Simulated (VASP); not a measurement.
# Y (a cell with a defect) in VASP: single point with PBE

Aim: the single point of Y (a cell with a defect) with PBE.

All numbers are computed with VASP 6.6.1; they aren't measurements. Logs are shortened: lines on timing, memory, paths and dates and some standing lists are left out, and cuts for length are marked.

**1. The cell of the first run**

The cell holds a defect, 17 atoms: a = 7.300 Å, b = 6.322 Å, c = 11.468 Å, α = 90.00°, β = 90.00°, γ = 90.00°.

**2. Single point, PBE**

File INCAR:

```
PREC = Accurate
ENCUT = 520
EDIFF = 1E-6
ISMEAR = 0
SIGMA = 0.05
LREAL = Auto
LASPH = T
NELM = 60
ALGO = Normal
ISIF = 2
LWAVE = F
LCHARG = F
GGA = PE
NBANDS = 108
```

File KPOINTS:

```
Automatic mesh
0
Gamma
  3 3 2
```

File POSCAR:

```
Y
1.0
   -3.6500000000     -6.3219850000      0.0000000000
    5.4750000000     -3.1609930000      0.0000000000
    0.0000000000      0.0000000000     11.4683000000
Y
17
Direct
    0.7510678629      0.5023456986      0.0104429602
    0.5001638374      0.3654622843      0.2578573982
    0.7471156109      0.4953548821      0.5038795637
    0.4997620683      0.3371860364      0.7504627539
    0.5012245958      0.0176525616     -0.0134095725
    0.3057083352      0.8876221778      0.2353057559
    0.4991349139      0.0009217234      0.4989397731
    0.2507632732      0.8316757894      0.7518456092
    0.2480216220      0.5015598028      0.0111747164
   -0.0010883892      0.2201089278      0.2521553325
    0.2534697494      0.4960938055      0.5046080064
   -0.0003779536      0.3317898574      0.7556544562
    0.0000541290     -0.0158479322     -0.0048115239
    0.6970483023      0.8830073614      0.2372444041
   -0.0004084533      0.0013309855      0.5072608844
    0.7485608694      0.8315812189      0.7513319324
    0.0035519050      0.6459083933      0.2814200884
```

Potentials or basis: VASP PAW PBE potentials, release 64 (Y_sv).

The run is started by

```
$ cat potpaw_PBE.64/Y_sv/POTCAR > POTCAR
$ mpirun -np 1 vasp_std > vasp.out
```

OUTCAR:

```text
PREC = Accurate
   ENCUT = 520
   EDIFF = 1E-6
   ISMEAR = 0
   LREAL = Auto
   LASPH = T
   NELM = 60
   ISIF = 2
   GGA = PE

 ion  position               nearest neighbor table
   1  0.751  0.502  0.010-   2 3.49  13 3.55  14 3.57   5 3.58  12 3.60   9 3.63  16 3.63   4 3.65
                             9 3.67  17 3.73   5 3.74  13 3.75  10 3.76
   2  0.500  0.365  0.258-   6 3.35  14 3.38   3 3.45  11 3.45   9 3.48   1 3.49  14 3.58   7 3.60
                             6 3.60  10 3.76  10 3.77   5 3.81  17 4.04  17 4.09
   3  0.747  0.495  0.504-  17 3.30   2 3.45   4 3.50  16 3.55  12 3.58  11 3.60   7 3.61  15 3.63
                             7 3.67  15 3.69  11 3.70  10 3.84  14 3.94
   4  0.500  0.337  0.750-   5 3.38  11 3.49   3 3.50   7 3.58  16 3.61   8 3.62  12 3.65  12 3.65
                             1 3.65   9 3.66  16 3.68   8 3.68
   5  0.501  0.018  0.987-   6 3.29  14 3.32   4 3.38  16 3.45   8 3.46   1 3.58   9 3.59  13 3.65
                            13 3.67   1 3.74   9 3.76   2 3.81
   6  0.306  0.888  0.235-  17 2.73  14 2.86  10 3.08   5 3.29   2 3.35   7 3.41   9 3.57  13 3.60
                             2 3.60  15 3.90  11 3.98
   7  0.499  0.001  0.499-   6 3.41  14 3.41  16 3.58   4 3.58   8 3.58   2 3.60  11 3.61   3 3.61
                            15 3.65  15 3.65  11 3.66   3 3.67
   8  0.251  0.832  0.752-   5 3.46  13 3.47  15 3.52  11 3.54   7 3.58   4 3.62   9 3.63  16 3.63
                            12 3.65  12 3.66  16 3.67   4 3.68
   9  0.248  0.502  0.011-   2 3.48  13 3.55   6 3.57   5 3.59  12 3.61   1 3.63   8 3.63   4 3.66
                             1 3.67  17 3.69  13 3.74  10 3.76   5 3.76
  10  0.999  0.220  0.252-  17 2.71  14 3.07   6 3.08  15 3.24  13 3.30  17 3.65   2 3.76   9 3.76
                             1 3.76   2 3.77   3 3.84  11 3.86
  11  0.253  0.496  0.505-  17 3.28   2 3.45   4 3.49   8 3.54  12 3.58   3 3.60   7 3.61  15 3.64
                             7 3.66  15 3.69   3 3.70  10 3.86   6 3.98
  12  1.000  0.332  0.756-  13 3.52  15 3.53  11 3.58   3 3.58   1 3.60   9 3.61   4 3.65   4 3.65
                            16 3.65   8 3.65   8 3.66  16 3.66
  13  0.000  0.984  0.995-  10 3.30   8 3.47  16 3.48  12 3.52   1 3.55   9 3.55   6 3.60  14 3.61
                             5 3.65   5 3.67   9 3.74   1 3.75  17 3.92
  14  0.697  0.883  0.237-  17 2.74   6 2.86  10 3.07   5 3.32   2 3.38   7 3.41   1 3.57   2 3.58
                            13 3.61  15 3.88   3 3.94
  15  1.000  0.001  0.507-  10 3.24  17 3.43  16 3.51   8 3.52  12 3.53   3 3.63  11 3.64   7 3.65
                             7 3.65   3 3.69  11 3.69  14 3.88   6 3.90
  16  0.749  0.832  0.751-   5 3.45  13 3.48  15 3.51   3 3.55   7 3.58   4 3.61   1 3.63   8 3.63
                            12 3.65  12 3.66   8 3.67   4 3.68
  17  0.004  0.646  0.281-  10 2.71   6 2.73  14 2.74  11 3.28   3 3.30  15 3.43  10 3.65   9 3.69
                             1 3.73  13 3.92   2 4.04   2 4.09

  LATTYP: Found a simple orthorhombic cell.
 ALAT       =     6.3219855857
 B/A-ratio  =     1.1547004518
 C/A-ratio  =     1.8140345062

  Lattice vectors:

 A1 = (  -5.4750000000,   3.1609930000,   0.0000000000)
 A2 = (  -3.6500000000,  -6.3219850000,   0.0000000000)
 A3 = (   0.0000000000,   0.0000000000,  11.4683000000)

Analysis of symmetry for initial positions (statically):
=====================================================================
 Subroutine PRICEL returns:
 Original cell was already a primitive cell.

 Routine SETGRP: Setting up the symmetry group for a
 simple orthorhombic supercell.

 Subroutine GETGRP returns: Found  1 space group operations
 (whereof  1 operations were pure point group operations)
 out of a pool of  8 trial point group operations.

The static configuration has the point symmetry C_1 .

Analysis of symmetry for dynamics (positions and initial velocities):
=====================================================================
 Subroutine PRICEL returns:
 Original cell was already a primitive cell.

 Routine SETGRP: Setting up the symmetry group for a
 simple orthorhombic supercell.

 Subroutine GETGRP returns: Found  1 space group operations
 (whereof  1 operations were pure point group operations)
 out of a pool of  8 trial point group operations.

The dynamic configuration has the point symmetry C_1 .

 Subroutine INISYM returns: Found  1 space group operations
 (whereof  1 operations are pure point group operations),
 and found     1 'primitive' translations

----------------------------------------------------------------------------------------

                                     Primitive cell

  volume of cell :     529.2677

[... 59 lines left out ...]
     0.045662099 -0.026363027  0.000000000    -0.000000000  0.333333333  0.000000000
     0.000000000  0.000000000  0.043598441     0.000000000  0.000000000  0.500000000

  Length of vectors
     0.045662103  0.052726051  0.043598441

  Shift w.r.t. Gamma in fractional coordinates (k-lattice)
     0.000000000  0.000000000  0.000000000

 Subroutine IBZKPT returns following result:
 ===========================================

 Found     10 irreducible k-points:

 Following reciprocal coordinates:
            Coordinates               Weight
  0.000000  0.000000  0.000000      1.000000
  0.333333 -0.000000  0.000000      2.000000
 -0.000000  0.333333  0.000000      2.000000
  0.333333  0.333333  0.000000      2.000000
 -0.333333  0.333333  0.000000      2.000000
  0.000000  0.000000  0.500000      1.000000
  0.333333 -0.000000  0.500000      2.000000
 -0.000000  0.333333  0.500000      2.000000
  0.333333  0.333333  0.500000      2.000000
 -0.333333  0.333333  0.500000      2.000000
   k-points           NKPTS =     10   k-points in BZ     NKDIM =     10   number of bands    NBANDS=    108
   number of dos      NEDOS =    301   number of ions     NIONS =     17
   total plane-waves  NPLWV = 233280
   dimension x,y,z NGX =    54 NGY =   48 NGZ =   90
   dimension x,y,z NGXF=   108 NGYF=   96 NGZF=  180
   ions per type =              17
   NGX,Y,Z   is equivalent  to a cutoff of  12.30, 12.62, 13.05 a.u.
   NGXF,Y,Z  is equivalent  to a cutoff of  24.60, 25.24, 26.09 a.u.
 SYSTEM =  unknown system
   PREC   = accura    normal or accurate (medium, high low for compatibility)
   ISTART =      0    job   : 0-new  1-cont  2-samecut
   ICHARG =      2    charge: 1-file 2-atom 10-const
   ISPIN  =      1    spin polarized calculation?
   LNONCOLLINEAR =      F non collinear calculations
   LSORBIT =      F    spin-orbit coupling
   LASPH  =      T    aspherical Exc in radial PAW
   ENCUT  =  520.0 eV  38.22 Ry    6.18 a.u.  13.57 11.75 21.32*2*pi/ulx,y,z
   NELM   =     60;   NELMIN=  2; NELMDL= -5     # of ELM steps
   EDIFF  = 0.1E-05   stopping-criterion for ELM
   LREAL  =      T    real-space projection
   EDIFFG = 0.1E-04   stopping-criterion for IOM
   NSW    =      0    number of steps for IOM
   IBRION =     -1    ionic relax: 0-MD 1-quasi-New 2-CG
   NFREE  =      0    steps in history (QN), initial steepest desc. (CG)
   ISIF   =      2    stress and relaxation
   ISYM   =      2    0-nonsym 1-usesym 2-fastsym
   POTIM  = 0.5000    time-step for ionic-motion
   TEBEG  =    0.0;   TEEND  =   0.0 temperature during run
   PSTRESS=    0.0 pullay stress
   NELECT =     187.0000    total number of electrons
   NUPDOWN=      -1.0000    fix difference up-down
   EMIN   =  10.00;   EMAX   =-10.00  energy-range for DOS
   EFERMI =   0.00;   METHOD = LEGACY
   ISMEAR =     0;   SIGMA  =   0.05  broadening in eV -4-tet -1-fermi 0-gaus
   EFERMI_NEDOS =   21; number of points for ismear=-14 and -15
   IALGO  =     38    algorithm
   IMIX   =      4    mixing-type and parameters
     AMIX     =   0.40;   BMIX     =  1.00
     AMIX_MAG =   1.60;   BMIX_MAG =  1.00
  volume/ion in A,a.u.               =      31.13       210.10
  Fermi-wavevector in a.u.,A,eV,Ry     =   1.157347  2.187069 18.224350  1.339452
  Thomas-Fermi vector in A             =   2.293959
   LORBIT       =      0    0 simple, 1 ext, 2 COOP (PROOUT), +10 PAW based schemes
   GGA     = PE    functional components
   LHFCALC =     F    Hartree Fock is set to
   AEXX    =    0.0000 exact exchange contribution
   IVDW    =     0    specifies the selected vdW correction
   LEPSILON=     F    determine dielectric tensor
   LRPA    =     F    only Hartree local field effects (RPA)
 non-spin polarized calculation
 Gauss-broadening in eV      SIGMA  =   0.05
  energy-cutoff  :      520.00
  volume of cell :      529.27
 maximum number of plane-waves:     14281
 NGX is ok and might be reduce to    54

 number of electron     187.0000000 magnetization

 Free energy of the ion-electron system (eV)
  ---------------------------------------------------
  ext. energy  EPLUGINS =         0.00000000
  ---------------------------------------------------
  free energy    TOTEN  =      -106.58300875 eV

  energy without entropy =     -106.54260336  energy(sigma->0) =     -106.56280605

 E-fermi :   3.1868     XC(G=0):  -9.6157

 val. band max:        3.1841213482   @ k =  -0.0000   0.3333   0.5000
 cond. band min:       3.1959257307   @ k =   0.3333   0.3333   0.0000
 fundamental gap:      0.0118043825
 Fermi energy:         3.1868248648

 k-point     1 :       0.0000    0.0000    0.0000
  band No.  band energies     occupation
      1     -39.5050      2.00000
      2     -39.4940      2.00000
      3     -39.4808      2.00000
      4     -39.4722      2.00000
      5     -39.4307      2.00000
      6     -39.4200      2.00000
[... 1069 lines left out ...]
    104       4.0965      0.00000
    105       4.1753      0.00000
 [bands above 105 left out]

------------------------ aborting loop because EDIFF is reached ----------------------------------------

  FORCE on cell =-STRESS in cart. coord.  units (eV):
  Direction    XX          YY          ZZ          XY          YZ          ZX
  --------------------------------------------------------------------------------------
  -------------------------------------------------------------------------------------
  Total       10.3882611     11.2802351      1.6134080      0.4026468      0.1889372     -0.1900820
  in kB       31.4469156     34.1470627      4.8840422      1.2188757      0.5719428     -0.5754083
  external PRESSURE =      23.4926735 kB  Pullay stress =       0.0000000 kB

 VOLUME and BASIS-vectors are now :
 -----------------------------------------------------------------------------
  energy-cutoff  :      520.00
  volume of cell :      529.27
      direct lattice vectors                 reciprocal lattice vectors
    -3.650000000 -6.321985000  0.000000000    -0.068493159 -0.118633621  0.000000000
     5.475000000 -3.160993000  0.000000000     0.136986296 -0.079089080  0.000000000
     0.000000000  0.000000000 11.468300000     0.000000000  0.000000000  0.087196882

 POSITION                                       TOTAL-FORCE (eV/Angst)
 -----------------------------------------------------------------------------------
      0.00895     -6.33615      0.11976        -0.005895     -0.026795      0.004519
      0.17531     -4.31725      2.95719         0.010523     -0.010309      0.003851
     -0.01490     -6.28907      5.77864        -0.009956     -0.017405      0.016592
      0.02196     -4.22533      8.60653        -0.020814      0.008949     -0.015060
     -1.73282     -3.22453     11.31451        -0.008611      0.001851     -0.022837
      3.74390     -4.73845      2.69856         0.019362      0.029556     -0.049081
[... 9 lines left out ...]
      1.82066     -7.36101      8.61650         0.001347      0.000427     -0.002912
      3.52338     -2.06417      3.22741         0.043848     -0.029323      0.077133
 -----------------------------------------------------------------------------------
    total drift:                               -0.000729     -0.000189      0.000585

  FREE ENERGIE OF THE ION-ELECTRON SYSTEM (eV)
  ---------------------------------------------------
  free  energy   TOTEN  =      -106.5830087502 eV

  energy  without entropy=     -106.5426033589  energy(sigma->0) =     -106.56280605
```

Wall time 36 min (1 thread of Intel Xeon Platinum 8175M at 2.50GHz (Skylake/Cascade Lake), shared host); peak memory 0.72 GiB.

Results:

```
Free energy            : -106.5830 eV
Pressure               : 2.3 GPa
Largest force          : 0.093 eV/Å
Band gap on the k mesh : zero (an odd number of electrons rules out a gap without spin polarisation)
```

Forces on the atoms (eV/Å):
```
Y   -0.006 -0.027  0.005
Y    0.011 -0.010  0.004
Y   -0.010 -0.017  0.017
Y   -0.021  0.009 -0.015
Y   -0.009  0.002 -0.023
Y    0.019  0.030 -0.049
Y   -0.023  0.012 -0.038
Y   -0.002 -0.005 -0.005
Y    0.020  0.017 -0.001
Y   -0.046  0.024  0.027
Y    0.010  0.020  0.013
Y    0.009 -0.010  0.008
Y   -0.003  0.000  0.022
Y    0.018 -0.020 -0.050
Y   -0.012  0.004  0.011
Y    0.001  0.000 -0.003
Y    0.044 -0.029  0.077
```

Levels at points of the mesh, in eV from the Fermi level:
```
           k point  band 92  band 93  band 94  band 95  band 96  band 97
(0.00, 0.00, 0.00)    -0.17    -0.10    -0.06     0.05     0.17     0.37
(0.00, 0.00, 0.50)    -0.17    -0.06    -0.01     0.02     0.03     0.21
```
